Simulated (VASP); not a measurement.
# B3Pd (P6/mmm) in VASP: relaxation of cell and atoms with PBE

Aim: the relaxation of cell and atoms of B3Pd with PBE.

Everything below comes from runs of VASP 6.6.1. Logs are shortened: lines on timing, memory, paths and dates and some standing lists are left out, and cuts for length are marked.

### 1 The cell of the first run

The structure is hexagonal, space group P6/mmm (No. 191). The conventional cell has a = 3.476 Å, b = 3.476 Å, c = 3.849 Å, α = 90.00°, β = 90.00°, γ = 120.00°. Within 2.8 Å of B (site symmetry -6m2) lie 3 Pd at 2.01 Å and 9 B at 2.01 to 2.78 Å. B (site symmetry 6/mmm) has 2 Pd at 1.92 Å within 2.6 Å. Pd (site symmetry 6/mmm) has 8 B at 1.92 to 2.01 Å within 2.6 Å.

The cell was generated, and may not be a known phase.

### 2 Relaxation of cell and atoms, PBE

INCAR reads:

```
PREC = Accurate
ENCUT = 500
EDIFF = 1E-7
ISMEAR = 0
SIGMA = 0.2
LREAL = False
LASPH = True
NELM = 120
ALGO = Normal
ISIF = 3
LWAVE = False
LCHARG = False
GGA = PE
IBRION = 2
NSW = 36
EDIFFG = -0.08
GGA_COMPAT = False
NELMIN = 4
```

KPOINTS reads:

```
Automatic mesh
0
Gamma
  6 6 5
```

POSCAR reads:

```
B3Pd
1.0
    3.4760074100      0.0000000000      0.0000000000
   -1.7380037000      3.0103107200      0.0000000000
    0.0000000000      0.0000000000      3.8491301900
B Pd
3 1
Direct
    0.3333333300      0.6666666700      0.5000000000
    0.6666666700      0.3333333300      0.5000000000
    0.0000000000      0.0000000000      0.0000000000
    0.0000000000      0.0000000000      0.5000000000
```

Potentials or basis: VASP PAW PBE potentials, release 64 (B, Pd).

The run is started by

```bash
$ cat potpaw_PBE.64/B/POTCAR potpaw_PBE.64/Pd/POTCAR > POTCAR
$ mpirun -np 1 vasp_std > vasp.out
```

OUTCAR:

```text
PREC = Accurate
   ENCUT = 500
   EDIFF = 1E-7
   ISMEAR = 0
   LREAL = False
   LASPH = True
   NELM = 120
   ISIF = 3
   GGA = PE
   IBRION = 2
   NSW = 36
   EDIFFG = -0.08
   NELMIN = 4

 ion  position               nearest neighbor table
   1  0.333  0.667  0.500-   4 2.01   2 2.01   2 2.01   4 2.01   4 2.01   2 2.01
   2  0.667  0.333  0.500-   4 2.01   1 2.01   1 2.01   4 2.01   4 2.01   1 2.01
   3  0.000  0.000  0.000-   4 1.92   4 1.92
   4  0.000  0.000  0.500-   3 1.92   3 1.92   1 2.01   2 2.01   1 2.01   2 2.01   2 2.01   1 2.01

  LATTYP: Found a hexagonal cell.
 ALAT       =     3.4760074100
 C/A-ratio  =     1.1073423431

  Lattice vectors:

 A1 = (   3.4760074100,   0.0000000000,   0.0000000000)
 A2 = (  -1.7380037000,   3.0103107200,   0.0000000000)
 A3 = (   0.0000000000,   0.0000000000,   3.8491301900)

Analysis of symmetry for initial positions (statically):
=====================================================================
 Subroutine PRICEL returns:
 Original cell was already a primitive cell.

 Routine SETGRP: Setting up the symmetry group for a
 hexagonal supercell.

 Subroutine GETGRP returns: Found 24 space group operations
 (whereof 24 operations were pure point group operations)
 out of a pool of 24 trial point group operations.

The static configuration has the point symmetry D_6h.

Analysis of symmetry for dynamics (positions and initial velocities):
=====================================================================
 Subroutine PRICEL returns:
 Original cell was already a primitive cell.

 Routine SETGRP: Setting up the symmetry group for a
 hexagonal supercell.

 Subroutine GETGRP returns: Found 24 space group operations
 (whereof 24 operations were pure point group operations)
 out of a pool of 24 trial point group operations.

The dynamic configuration has the point symmetry D_6h.

 Subroutine INISYM returns: Found 24 space group operations
 (whereof 24 operations are pure point group operations),
 and found     1 'primitive' translations

----------------------------------------------------------------------------------------

                                     Primitive cell

  volume of cell :      40.2768

  direct lattice vectors                    reciprocal lattice vectors
     3.476007410  0.000000000  0.000000000     0.287686383  0.166095810  0.000000000
    -1.738003700  3.010310720  0.000000000     0.000000000  0.332191622  0.000000000
     0.000000000  0.000000000  3.849130190     0.000000000  0.000000000  0.259798955

  length of vectors
     3.476007410  3.476007407  3.849130190     0.332191621  0.332191622  0.259798955

  position of ions in fractional coordinates (direct lattice)
     0.333333330  0.666666670  0.500000000
     0.666666670  0.333333330  0.500000000
     0.000000000  0.000000000  0.000000000
     0.000000000  0.000000000  0.500000000

  ion indices of the primitive-cell ions
   primitive index   ion index
                 1           1
                 2           2
                 3           3
                 4           4

----------------------------------------------------------------------------------------

 KPOINTS: Automatic mesh

Automatic generation of k-mesh.
 Grid dimensions read from file:
 generate k-points for:    6    6    5

 Generating k-lattice:

  Cartesian coordinates                     Fractional coordinates (reciprocal lattice)
     0.047947731  0.027682635  0.000000000     0.166666667  0.000000000  0.000000000
     0.000000000  0.055365270  0.000000000     0.000000000  0.166666667  0.000000000
     0.000000000  0.000000000  0.051959791     0.000000000  0.000000000  0.200000000

  Length of vectors
     0.055365270  0.055365270  0.051959791

  Shift w.r.t. Gamma in fractional coordinates (k-lattice)
     0.000000000  0.000000000  0.000000000

 Subroutine IBZKPT returns following result:
 ===========================================

 Found     21 irreducible k-points:

 Following reciprocal coordinates:
            Coordinates               Weight
  0.000000  0.000000  0.000000      1.000000
  0.166667 -0.000000  0.000000      6.000000
  0.333333 -0.000000  0.000000      6.000000
  0.500000 -0.000000  0.000000      3.000000
  0.166667  0.166667  0.000000      6.000000
  0.333333  0.166667  0.000000     12.000000
[... 13 lines left out ...]
  0.333333  0.166667  0.400000     24.000000
  0.333333  0.333333  0.400000      4.000000
   k-points           NKPTS =     21   k-points in BZ     NKDIM =     21   number of bands    NBANDS=     13
   number of dos      NEDOS =    301   number of ions     NIONS =      4
   total plane-waves  NPLWV =  21952
   dimension x,y,z NGX =    28 NGY =   28 NGZ =   28
   dimension x,y,z NGXF=    56 NGYF=   56 NGZF=   56
   ions per type =               3   1
   NGX,Y,Z   is equivalent  to a cutoff of  13.39, 13.39, 12.09 a.u.
   NGXF,Y,Z  is equivalent  to a cutoff of  26.78, 26.78, 24.19 a.u.
 SYSTEM =  unknown system
   PREC   = accura    normal or accurate (medium, high low for compatibility)
   ISTART =      0    job   : 0-new  1-cont  2-samecut
   ICHARG =      2    charge: 1-file 2-atom 10-const
   ISPIN  =      1    spin polarized calculation?
   LNONCOLLINEAR =      F non collinear calculations
   LSORBIT =      F    spin-orbit coupling
   LASPH  =      T    aspherical Exc in radial PAW
   ENCUT  =  500.0 eV  36.75 Ry    6.06 a.u.   6.34  6.34  7.02*2*pi/ulx,y,z
   NELM   =    120;   NELMIN=  4; NELMDL= -5     # of ELM steps
   EDIFF  = 0.1E-06   stopping-criterion for ELM
   LREAL  =      F    real-space projection
   EDIFFG = -.8E-01   stopping-criterion for IOM
   NSW    =     36    number of steps for IOM
   IBRION =      2    ionic relax: 0-MD 1-quasi-New 2-CG
   NFREE  =      1    steps in history (QN), initial steepest desc. (CG)
   ISIF   =      3    stress and relaxation
   ISYM   =      2    0-nonsym 1-usesym 2-fastsym
   POTIM  = 0.5000    time-step for ionic-motion
   TEBEG  =    0.0;   TEEND  =   0.0 temperature during run
   PSTRESS=    0.0 pullay stress
   NELECT =      19.0000    total number of electrons
   NUPDOWN=      -1.0000    fix difference up-down
   EMIN   =  10.00;   EMAX   =-10.00  energy-range for DOS
   EFERMI =   0.00;   METHOD = LEGACY
   ISMEAR =     0;   SIGMA  =   0.20  broadening in eV -4-tet -1-fermi 0-gaus
   EFERMI_NEDOS =   21; number of points for ismear=-14 and -15
   IALGO  =     38    algorithm
   IMIX   =      4    mixing-type and parameters
     AMIX     =   0.40;   BMIX     =  1.00
     AMIX_MAG =   1.60;   BMIX_MAG =  1.00
  volume/ion in A,a.u.               =      10.07        67.95
  Fermi-wavevector in a.u.,A,eV,Ry     =   1.274406  2.408278 22.097369  1.624111
  Thomas-Fermi vector in A             =   2.407176
   LORBIT       =      0    0 simple, 1 ext, 2 COOP (PROOUT), +10 PAW based schemes
   GGA     = PE    functional components
   LHFCALC =     F    Hartree Fock is set to
   AEXX    =    0.0000 exact exchange contribution
   IVDW    =     0    specifies the selected vdW correction
   LEPSILON=     F    determine dielectric tensor
   LRPA    =     F    only Hartree local field effects (RPA)
 conjugate gradient relaxation of ions
 non-spin polarized calculation
 Gauss-broadening in eV      SIGMA  =   0.20
  energy-cutoff  :      500.00
  volume of cell :       40.28
 maximum number of plane-waves:      1046
 NGX is ok and might be reduce to    28

--------------------------------------- Ionic step        1  -------------------------------------------

 number of electron      18.9999999 magnetization

 Free energy of the ion-electron system (eV)
  ---------------------------------------------------
  ext. energy  EPLUGINS =         0.00000000
  ---------------------------------------------------
  free energy    TOTEN  =       -18.28014480 eV

  energy without entropy =      -18.24690056  energy(sigma->0) =      -18.26352268

------------------------ aborting loop because EDIFF is reached ----------------------------------------

  FORCE on cell =-STRESS in cart. coord.  units (eV):
  Direction    XX          YY          ZZ          XY          YZ          ZX
  --------------------------------------------------------------------------------------
  -------------------------------------------------------------------------------------
  Total       13.1827483     13.1827483     12.0782434      0.0000000     -0.0000000     -0.0000000
  in kB      524.3990820    524.3990817    480.4627680      0.0000009     -0.0000000     -0.0000000
  external PRESSURE =     509.7536439 kB  Pullay stress =       0.0000000 kB
[... 23 lines left out ...]
  energy  without entropy=      -18.2469005619  energy(sigma->0) =      -18.26352268

--------------------------------------- Ionic step        2  -------------------------------------------

 number of electron      19.0000002 magnetization

 E-fermi :   3.9482     XC(G=0):  -9.7508

 val. band max:        3.9197265356   @ k =   0.3333  -0.0000   0.0000
 cond. band min:       3.9521293203   @ k =   0.1667  -0.0000   0.4000
 fundamental gap:      0.0324027847
 Fermi energy:         3.9482031942

 k-point     1 :       0.0000    0.0000    0.0000
  band No.  band energies     occupation
      1      -6.8522      2.00000
      2      -3.5626      2.00000
      3      -2.2810      2.00000
      4      -2.2810      2.00000
      5      -0.1583      2.00000
      6      -0.1583      2.00000
      7       0.8437      2.00000
      8       3.2199      2.00000
      9       3.7498      1.83935
     10       4.1583      0.13736
     11       6.0349      0.00000
     12       6.0349      0.00000
     13       6.3028      0.00000
[... 467 lines left out ...]
  energy  without entropy=      -19.4480374969  energy(sigma->0) =      -19.46843465

--------------------------------------- Ionic step        6  -------------------------------------------

 number of electron      18.9999997 magnetization

 Free energy of the ion-electron system (eV)
  ---------------------------------------------------
  ext. energy  EPLUGINS =         0.00000000
  ---------------------------------------------------
  free energy    TOTEN  =       -19.50097888 eV

  energy without entropy =      -19.45896474  energy(sigma->0) =      -19.47997181

 E-fermi :   6.2447     XC(G=0): -10.7531

 val. band max:        6.2345368353   @ k =   0.1667   0.1667   0.4000
 cond. band min:       6.2646589855   @ k =   0.3333   0.3333   0.2000
 fundamental gap:      0.0301221502
 Fermi energy:         6.2447249862

 k-point     1 :       0.0000    0.0000    0.0000
  band No.  band energies     occupation
      1      -6.5052      2.00000
      2      -2.5367      2.00000
      3      -1.9859      2.00000
      4      -1.9859      2.00000
      5       1.0992      2.00000
      6       1.0992      2.00000
      7       1.9074      2.00000
      8       6.3885      0.30945
      9       6.3885      0.30945
     10       6.4348      0.17896
     11       6.5193      0.05221
     12       9.0076      0.00000
     13       9.0076      0.00000
[... 349 lines left out ...]
  FREE ENERGIE OF THE ION-ELECTRON SYSTEM (eV)
  ---------------------------------------------------
  free  energy   TOTEN  =       -19.5009788781 eV

  energy  without entropy=      -19.4589647357  energy(sigma->0) =      -19.47997181

 reached required accuracy - stopping structural energy minimisation
```

Run time: 1.9 min. Hardware: 1 thread of Intel Xeon 8259CL, shared host; peak memory 0.16 GiB.

Results:

```
Free energy                           : -19.5010 eV
Relaxed volume                        : 12.36 Å³/atom
Relaxed cell                          : a = 3.704 Å, b = 3.704 Å, c = 4.159 Å, α = 90.00°, β = 90.00°, γ = 120.00°
Space group after relaxing (to 0.1 Å) : P6/mmm (No. 191)
Energy gained by relaxing             : 305.2 meV/atom
Ionic steps                           : 6
Pressure after relaxing               : 0.3 GPa
Band gap on the k mesh                : zero (an odd number of electrons rules out a gap without spin polarisation)
```

Step by step:
```
step  energy change (eV)  largest force (eV/Å)  pressure (GPa)  volume (Å³)
   1              0.0000                0.0000           50.98        40.28
   2             -0.2533                0.0000          -18.84        61.98
   3             -1.2073                0.0000           -1.09        49.77
   4             -1.2087                0.0000           -0.21        49.48
   5             -1.2087                0.0000            0.41        49.28
   6             -1.2208                0.0000            0.30        49.42
```

Final structure:
```yaml
crystal:
  lattice:
    - [3.70434, 0.00000, 0.00000]
    - [-1.85217, 3.20805, 0.00000]
    - [0.00000, 0.00000, 4.15881]
  atoms:
    - { symbol: B, position: [0.33333, 0.66667, 0.50000] }
    - { symbol: B, position: [0.66667, 0.33333, 0.50000] }
    - { symbol: B, position: [0.00000, 0.00000, 0.00000] }
    - { symbol: Pd, position: [0.00000, 0.00000, 0.50000] }
```

Levels at points of the mesh, in eV from the Fermi level:
```csv
k point,band 6,band 7,band 8,band 9,band 10,band 11,band 12,band 13
"(0.00, 0.00, 0.00)",-5.15,-4.34,0.14,0.14,0.19,0.27,2.76,2.76
"(0.50, 0.00, 0.00)",-5.75,-5.28,-4.48,-1.45,-0.17,1.12,1.37,1.69
```

Caveat: the volume moved by over 15 % at a fixed basis, so the end points are rough; an odd number of electrons without spin polarisation forces a metal; a magnetic or distorted state may lie lower.

The gap in the log of VASP goes by the Fermi energy; the results here count the filled bands.